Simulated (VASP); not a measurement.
# TaAl (Fm-3m) in VASP: notebook

The runs below take TaAl through single point, relaxation of cell and atoms, with PBE.

Everything below comes from runs of VASP 6.6.1. Logs are shortened: lines on timing, memory, paths and dates and some standing lists are left out, and cuts for length are marked.

### Step 1. The cell of the first run

It takes space group Fm-3m (No. 225, cubic). Conventional cell: a = 5.281 Å, b = 5.281 Å, c = 5.281 Å, α = 90.00°, β = 90.00°, γ = 90.00°. Within 3.5 Å of Ta (site symmetry m-3m) lie 6 Al at 2.64 Å. Within 3.5 Å of Al (site symmetry m-3m) lie 6 Ta at 2.64 Å.

The cell was generated, and may not be a known phase.

### Step 2. Single point, PBE

File INCAR:

```
PREC = Accurate
ENCUT = 500
EDIFF = 1E-6
ISMEAR = 0
SIGMA = 0.1
LREAL = F
LASPH = T
NELM = 120
ALGO = Normal
ISIF = 2
LWAVE = F
LCHARG = F
GGA = PE
NBANDS = 14
GGA_COMPAT = F
```

File KPOINTS:

```
Automatic mesh
0
Gamma
  6 6 6
```

File POSCAR:

```
TaAl
1.0
    0.0000000000      2.6403172004      2.6403172004
    2.6403172004      0.0000000000      2.6403172004
    2.6403172004      2.6403172004      0.0000000000
Ta Al
1 1
Direct
    0.0000000000      0.0000000000      0.0000000000
    0.5000000000      0.5000000000      0.5000000000
```

Potentials or basis: VASP PAW PBE potentials, release 64 (Ta_pv, Al).

Run with:

```console
cat potpaw_PBE.64/Ta_pv/POTCAR potpaw_PBE.64/Al/POTCAR > POTCAR
mpirun -np 1 vasp_std > vasp.out
```

OUTCAR:

```text
PREC = Accurate
   ENCUT = 500
   EDIFF = 1E-6
   ISMEAR = 0
   LREAL = F
   LASPH = T
   NELM = 120
   ISIF = 2
   GGA = PE

 ion  position               nearest neighbor table
   1  0.000  0.000  0.000-   2 2.64   2 2.64   2 2.64   2 2.64   2 2.64   2 2.64
   2  0.500  0.500  0.500-   1 2.64   1 2.64   1 2.64   1 2.64   1 2.64   1 2.64

  LATTYP: Found a face centered cubic cell.
 ALAT       =     5.2806344008

  Lattice vectors:

 A1 = (   0.0000000000,   2.6403172004,   2.6403172004)
 A2 = (   2.6403172004,   0.0000000000,   2.6403172004)
 A3 = (   2.6403172004,   2.6403172004,   0.0000000000)

Analysis of symmetry for initial positions (statically):
=====================================================================
 Subroutine PRICEL returns:
 Original cell was already a primitive cell.

 Routine SETGRP: Setting up the symmetry group for a
 face centered cubic supercell.

 Subroutine GETGRP returns: Found 48 space group operations
 (whereof 48 operations were pure point group operations)
 out of a pool of 48 trial point group operations.

The static configuration has the point symmetry O_h .

Analysis of symmetry for dynamics (positions and initial velocities):
=====================================================================
 Subroutine PRICEL returns:
 Original cell was already a primitive cell.

 Routine SETGRP: Setting up the symmetry group for a
 face centered cubic supercell.

 Subroutine GETGRP returns: Found 48 space group operations
 (whereof 48 operations were pure point group operations)
 out of a pool of 48 trial point group operations.

The dynamic configuration has the point symmetry O_h .

 Subroutine INISYM returns: Found 48 space group operations
 (whereof 48 operations are pure point group operations),
 and found     1 'primitive' translations

----------------------------------------------------------------------------------------

                                     Primitive cell

  volume of cell :      36.8128

  direct lattice vectors                    reciprocal lattice vectors
     0.000000000  2.640317200  2.640317200    -0.189371186  0.189371186  0.189371186
     2.640317200  0.000000000  2.640317200     0.189371186 -0.189371186  0.189371186
     2.640317200  2.640317200  0.000000000     0.189371186  0.189371186 -0.189371186

  length of vectors
     3.733972394  3.733972394  3.733972394     0.328000516  0.328000516  0.328000516

  position of ions in fractional coordinates (direct lattice)
     0.000000000  0.000000000  0.000000000
     0.500000000  0.500000000  0.500000000

  ion indices of the primitive-cell ions
   primitive index   ion index
                 1           1
                 2           2

----------------------------------------------------------------------------------------

 KPOINTS: Automatic mesh

Automatic generation of k-mesh.
 Grid dimensions read from file:
 generate k-points for:    6    6    6

 Generating k-lattice:

  Cartesian coordinates                     Fractional coordinates (reciprocal lattice)
    -0.031561864  0.031561864  0.031561864     0.166666667  0.000000000  0.000000000
     0.031561864 -0.031561864  0.031561864     0.000000000  0.166666667  0.000000000
     0.031561864  0.031561864 -0.031561864     0.000000000  0.000000000  0.166666667

  Length of vectors
     0.054666753  0.054666753  0.054666753

  Shift w.r.t. Gamma in fractional coordinates (k-lattice)
     0.000000000  0.000000000  0.000000000

 Subroutine IBZKPT returns following result:
 ===========================================

 Found     16 irreducible k-points:

 Following reciprocal coordinates:
            Coordinates               Weight
  0.000000  0.000000  0.000000      1.000000
  0.166667  0.000000  0.000000      8.000000
  0.333333  0.000000  0.000000      8.000000
  0.500000  0.000000  0.000000      4.000000
  0.166667  0.166667  0.000000      6.000000
  0.333333  0.166667  0.000000     24.000000
[... 8 lines left out ...]
 -0.333333  0.333333  0.166667     24.000000
 -0.333333  0.500000  0.166667     12.000000
   k-points           NKPTS =     16   k-points in BZ     NKDIM =     16   number of bands    NBANDS=     14
   number of dos      NEDOS =    301   number of ions     NIONS =      2
   total plane-waves  NPLWV =  21952
   dimension x,y,z NGX =    28 NGY =   28 NGZ =   28
   dimension x,y,z NGXF=    56 NGYF=   56 NGZF=   56
   ions per type =               1   1
   NGX,Y,Z   is equivalent  to a cutoff of  12.47, 12.47, 12.47 a.u.
   NGXF,Y,Z  is equivalent  to a cutoff of  24.93, 24.93, 24.93 a.u.
 SYSTEM =  unknown system
   PREC   = accura    normal or accurate (medium, high low for compatibility)
   ISTART =      0    job   : 0-new  1-cont  2-samecut
   ICHARG =      2    charge: 1-file 2-atom 10-const
   ISPIN  =      1    spin polarized calculation?
   LNONCOLLINEAR =      F non collinear calculations
   LSORBIT =      F    spin-orbit coupling
   LASPH  =      T    aspherical Exc in radial PAW
   ENCUT  =  500.0 eV  36.75 Ry    6.06 a.u.   6.81  6.81  6.81*2*pi/ulx,y,z
   NELM   =    120;   NELMIN=  2; NELMDL= -5     # of ELM steps
   EDIFF  = 0.1E-05   stopping-criterion for ELM
   LREAL  =      F    real-space projection
   EDIFFG = 0.1E-04   stopping-criterion for IOM
   NSW    =      0    number of steps for IOM
   IBRION =     -1    ionic relax: 0-MD 1-quasi-New 2-CG
   NFREE  =      0    steps in history (QN), initial steepest desc. (CG)
   ISIF   =      2    stress and relaxation
   ISYM   =      2    0-nonsym 1-usesym 2-fastsym
   POTIM  = 0.5000    time-step for ionic-motion
   TEBEG  =    0.0;   TEEND  =   0.0 temperature during run
   PSTRESS=    0.0 pullay stress
   NELECT =      14.0000    total number of electrons
   NUPDOWN=      -1.0000    fix difference up-down
   EMIN   =  10.00;   EMAX   =-10.00  energy-range for DOS
   EFERMI =   0.00;   METHOD = LEGACY
   ISMEAR =     0;   SIGMA  =   0.10  broadening in eV -4-tet -1-fermi 0-gaus
   EFERMI_NEDOS =   21; number of points for ismear=-14 and -15
   IALGO  =     38    algorithm
   IMIX   =      4    mixing-type and parameters
     AMIX     =   0.40;   BMIX     =  1.00
     AMIX_MAG =   1.60;   BMIX_MAG =  1.00
  volume/ion in A,a.u.               =      18.41       124.21
  Fermi-wavevector in a.u.,A,eV,Ry     =   1.186091  2.241387 19.140843  1.406812
  Thomas-Fermi vector in A             =   2.322271
   LORBIT       =      0    0 simple, 1 ext, 2 COOP (PROOUT), +10 PAW based schemes
   GGA     = PE    functional components
   LHFCALC =     F    Hartree Fock is set to
   AEXX    =    0.0000 exact exchange contribution
   IVDW    =     0    specifies the selected vdW correction
   LEPSILON=     F    determine dielectric tensor
   LRPA    =     F    only Hartree local field effects (RPA)
 non-spin polarized calculation
 Gauss-broadening in eV      SIGMA  =   0.10
  energy-cutoff  :      500.00
  volume of cell :       36.81
 maximum number of plane-waves:       941
   NGX = 13   NGY = 13   NGZ = 13

 number of electron      13.9999999 magnetization

 Free energy of the ion-electron system (eV)
  ---------------------------------------------------
  ext. energy  EPLUGINS =         0.00000000
  ---------------------------------------------------
  free energy    TOTEN  =       -14.57081680 eV

  energy without entropy =      -14.56768797  energy(sigma->0) =      -14.56925238

 E-fermi :   5.9692     XC(G=0): -11.1231

 val. band max:        5.7434978378   @ k =   0.5000   0.3333   0.0000
 cond. band min:       6.0382449075   @ k =   0.1667   0.0000   0.0000
 fundamental gap:      0.2947470698
 Fermi energy:         5.9692434580

 k-point     1 :       0.0000    0.0000    0.0000
  band No.  band energies     occupation
      1     -28.5816      2.00000
      2     -28.5816      2.00000
      3     -28.5816      2.00000
      4      -3.1610      2.00000
      5       5.3921      2.00000
      6       5.3921      2.00000
      7       5.3921      2.00000
      8       6.0494      0.25723
      9       6.0494      0.25719
     10      11.1748      0.00000
     11      11.1748      0.00000
     12      11.1748      0.00000
     13      14.4554      0.00000
     14      18.2939      0.00000

 k-point     2 :       0.1667    0.0000    0.0000
  band No.  band energies     occupation
      1     -28.6092      2.00000
      2     -28.5857      2.00000
      3     -28.5857      2.00000
      4      -2.6117      2.00000
      5       4.7262      2.00000
      6       5.2738      2.00000
      7       5.2738      2.00000
      8       6.0382      0.32915
      9       6.0382      0.32912
     10      10.2986      0.00000
     11      12.2888      0.00000
     12      12.2888      0.00000
     13      15.1069      0.00000
     14      17.5949      0.00000

 k-point     3 :       0.3333    0.0000    0.0000
  band No.  band energies     occupation
      1     -28.6638      2.00000
      2     -28.5940      2.00000
      3     -28.5940      2.00000
      4      -1.0939      2.00000
      5       3.1621      2.00000
      6       4.5298      2.00000
      7       4.5298      2.00000
      8       7.1231      0.00000
      9       7.1231      0.00000
     10       9.1022      0.00000
     11      13.0494      0.00000
     12      13.8267      0.00000
     13      13.8267      0.00000
     14      16.4192      0.00000
[... 188 lines left out ...]
 k-point    15 :      -0.3333    0.3333    0.1667
  band No.  band energies     occupation
      1     -28.6659      2.00000
      2     -28.6386      2.00000
      3     -28.6138      2.00000
      4       1.0998      2.00000
      5       2.1902      2.00000
      6       3.5823      2.00000
      7       4.6485      2.00000
      8       7.1857      0.00000
      9       8.2830      0.00000
     10       8.3179      0.00000
     11      10.4286      0.00000
     12      11.5371      0.00000
     13      15.2121      0.00000
     14      17.3348      0.00000

 k-point    16 :      -0.3333    0.5000    0.1667
  band No.  band energies     occupation
      1     -28.6667      2.00000
      2     -28.6372      2.00000
      3     -28.6240      2.00000
      4       0.7285      2.00000
      5       3.3989      2.00000
      6       3.4460      2.00000
      7       4.5058      2.00000
      8       7.5772      0.00000
      9       8.2955      0.00000
     10       8.6395      0.00000
     11       8.7601      0.00000
     12      10.5381      0.00000
     13      16.5140      0.00000
     14      17.3471      0.00000

------------------------ aborting loop because EDIFF is reached ----------------------------------------

  FORCE on cell =-STRESS in cart. coord.  units (eV):
  Direction    XX          YY          ZZ          XY          YZ          ZX
  --------------------------------------------------------------------------------------
  -------------------------------------------------------------------------------------
  Total        0.0775831      0.0775831      0.0775831      0.0000000      0.0000000     -0.0000000
  in kB        3.3765970      3.3765970      3.3765970      0.0000000      0.0000000     -0.0000000
  external PRESSURE =       3.3765970 kB  Pullay stress =       0.0000000 kB

 VOLUME and BASIS-vectors are now :
 -----------------------------------------------------------------------------
  energy-cutoff  :      500.00
  volume of cell :       36.81
      direct lattice vectors                 reciprocal lattice vectors
     0.000000000  2.640317200  2.640317200    -0.189371186  0.189371186  0.189371186
     2.640317200  0.000000000  2.640317200     0.189371186 -0.189371186  0.189371186
     2.640317200  2.640317200  0.000000000     0.189371186  0.189371186 -0.189371186

 POSITION                                       TOTAL-FORCE (eV/Angst)
 -----------------------------------------------------------------------------------
      0.00000      0.00000      0.00000         0.000000      0.000000      0.000000
      2.64032      2.64032      2.64032         0.000000      0.000000     -0.000000
 -----------------------------------------------------------------------------------
    total drift:                               -0.000000     -0.000000      0.000000

  FREE ENERGIE OF THE ION-ELECTRON SYSTEM (eV)
  ---------------------------------------------------
  free  energy   TOTEN  =       -14.5708167990 eV

  energy  without entropy=      -14.5676879707  energy(sigma->0) =      -14.56925238
```

It took 6.7 s on 1 thread of Intel Xeon 8481C, shared host; peak memory 0.16 GiB.

Results:

```
Free energy            : -14.5708 eV
Pressure               : 0.3 GPa
Band gap on the k mesh : zero (bands 7 and 8 overlap by 1.52 eV)
```

Caveat: spin-orbit coupling is left out, which moves the levels of the heavy elements.

### Step 3. Relaxation of cell and atoms, PBE

This run uses another cell than the first one, of 13.93 Å³/atom.

File INCAR:

```
SYSTEM = TaAl
  ALGO = Normal
  EDIFF = 1E-7
  EDIFFG = -0.04
  ENCUT = 500
  GGA = PE
  GGA_COMPAT = .FALSE.
  IBRION = 2
  ISIF = 3
  ISMEAR = 0
  LASPH = .TRUE.
  LCHARG = .FALSE.
  LREAL = .FALSE.
  LWAVE = .FALSE.
  NELM = 120
  NELMIN = 4
  NSW = 90
  PREC = Accurate
  SIGMA = 0.1
```

File KPOINTS:

```
k-points
0
G
  6 6 6
  0 0 0
```

File POSCAR:

```
TaAl
1.0
    0.0000000000      2.4059160500      2.4059160500
    2.4059160500      0.0000000000      2.4059160500
    2.4059160500      2.4059160500      0.0000000000
Ta Al
1 1
Direct
    0.0000000000      0.0000000000      0.0000000000
    0.5000000000      0.5000000000      0.5000000000
```

Potentials or basis: VASP PAW PBE potentials, release 64 (Ta_pv, Al).

Run with:

```console
cat potpaw_PBE.64/Ta_pv/POTCAR potpaw_PBE.64/Al/POTCAR > POTCAR
mpirun -np 1 vasp_std > vasp.out
```

Run time: 28 s. Hardware: 1 thread of Intel Xeon (Emerald Rapids), shared host; peak memory 0.16 GiB.

It converged, with:

| Quantity | Value |
| --- | --- |
| Free energy | -14.5680 eV |
| Relaxed volume | 18.45 Å³/atom |
| Relaxed cell | a = 3.737 Å, b = 3.737 Å, c = 3.737 Å, α = 60.00°, β = 60.00°, γ = 60.00° |
| Space group after relaxing (to 0.1 Å) | Fm-3m (No. 225) |
| Energy gained by relaxing | 673.5 meV/atom |
| Ionic steps | 5 |
| Pressure after relaxing | 0.0 GPa |
| Band gap on the k mesh | zero (bands 7 and 8 overlap by 1.51 eV) |

The path:
```
step  energy change (eV)  largest force (eV/Å)  pressure (GPa)  volume (Å³)
   1              0.0000                0.0000           59.64        27.85
   2              0.3032                0.0000          -21.62        54.41
   3             -1.3398                0.0000           -2.67        37.75
   4             -1.3465                0.0000           -0.75        37.13
   5             -1.3471                0.0000            0.01        36.90
```

Final structure:
```xyz
2
Lattice="0.0000 2.6424 2.6424 2.6424 0.0000 2.6424 2.6424 2.6424 0.0000" Properties=species:S:1:pos:R:3 pbc="T T T"
Ta    0.0000    0.0000    0.0000
Al    2.6424    2.6424    2.6424
```

Levels at points of the mesh, in eV from the Fermi level:
```
           k point  band 3  band 4  band 5  band 6  band 7  band 8  band 9  band 10  band 11
(0.00, 0.00, 0.00)  -34.56   -9.12   -0.57   -0.57   -0.57    0.08    0.08     5.19     5.19
(0.50, 0.00, 0.00)  -34.57   -5.25   -4.58   -1.75   -1.75    2.01    2.01     2.69     5.84
(0.50, 0.50, 0.00)  -34.60   -5.80   -2.50   -2.42    1.17    1.78    1.78     1.98     2.66
```

Caveat: the k points lie up to 0.34 Å⁻¹ apart in the final cell, too coarse for converged energies and pressures of a metal; the volume moved by over 15 % at a fixed basis, so the end points are rough; spin-orbit coupling is left out, which moves the levels of the heavy elements.

The gap in the log of VASP goes by the Fermi energy; the results here count the filled bands.